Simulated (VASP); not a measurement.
PbS, 2 atoms in the cell. The structure is cubic, space group Fm-3m (No. 225). Conventional cell: a = 6.012 Å, b = 6.012 Å, c = 6.012 Å, α = 90.00°, β = 90.00°, γ = 90.00°. Pb (site symmetry m-3m) has 6 S at 3.01 Å within 4.0 Å. S (site symmetry m-3m) has 6 Pb at 3.01 Å within 4.0 Å. 

- Program: VASP 6.6.1
- Task: single point
- Functional: PBE
- Potentials or basis: VASP PAW PBE potentials, release 64 (Pb_d, S)
- Cutoff: 500 eV
- k mesh: 10 × 10 × 10
- Occupations: gaussian, width 0.02 eV
- Spin: no spin polarisation
- Dipole correction: no
- Further INCAR settings: ALGO = Normal; EDIFF = 1e-06; NBANDS = 17

Potentials or basis: VASP PAW PBE potentials, release 64 (Pb_d, S).

The run is started by

```console
$ cat potpaw_PBE.64/Pb_d/POTCAR potpaw_PBE.64/S/POTCAR > POTCAR
$ mpirun -np 1 vasp_std > vasp.out
```

Hardware: 1 thread of Intel Xeon 8481C, on a shared host.

How long does it take, and how much memory?

It took 34 s on 1 thread of Intel Xeon 8481C, on a shared host, peak memory 0.19 GiB. Counts: scf iterations 13, k points 47.
